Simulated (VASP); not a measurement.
A run of VASP 6.6.1 is set up as follows.

The input POSCAR:

```
Cr
1.0
   -1.4149597590      1.4149597590      1.4149597590
    1.4149597590     -1.4149597590      1.4149597590
    1.4149597590      1.4149597590     -1.4149597590
Cr
1
Direct
    0.0000000000      0.0000000000      0.0000000000
```

INCAR.step1

```
ALGO = Normal ; EDIFF = 1E-5
ENCUT = 550 ; GGA = PE
GGA_COMPAT = False ; ISMEAR = -1
LASPH = True ; LCHARG = False
LREAL = False ; LWAVE = True
NBANDS = 12 ; NELM = 120
PREC = Accurate ; SIGMA = 0.6
```

Contents of INCAR.step2:

```
ALGO = Normal ; EDIFF = 1E-6
ENCUT = 550 ; GGA_COMPAT = False
ISIF = 2 ; ISMEAR = -1
ISTART = 1 ; LASPH = True
LCHARG = False ; LMIXTAU = True
LREAL = False ; LWAVE = False
METAGGA = R2SCAN ; NBANDS = 12
NELM = 120 ; PREC = Accurate
SIGMA = 0.6
```

KPOINTS

```
k-points
0
Gamma
  15 15 15
```

Potentials or basis: VASP PAW PBE potentials, release 64 (Cr_pv).

Run with:

```console
$ cat potpaw_PBE.64/Cr_pv/POTCAR > POTCAR
$ cp INCAR.step1 INCAR
$ mpirun -np 1 vasp_std > vasp.out
$ cp INCAR.step2 INCAR
$ mpirun -np 1 vasp_std > vasp.out
```

What does it give for the band gap on the k mesh?

Zero (band 6 reaches 13.86 eV, above the bottom of band 7 at 10.42 eV).

Predict the pressure.

13.0 GPa.

Caveat: the PAW data sets were made with another functional, which shifts forces and pressure a little; the run has no spin polarisation. Spin polarisation is off, so any magnetic state and its effect on volume and gap are missing.

Time and hardware: the r2SCAN single point behind this took 27 s of wall time on one MPI rank of Intel Xeon 6975P-C (Granite Rapids). The host was shared with other jobs, which can slow a run.
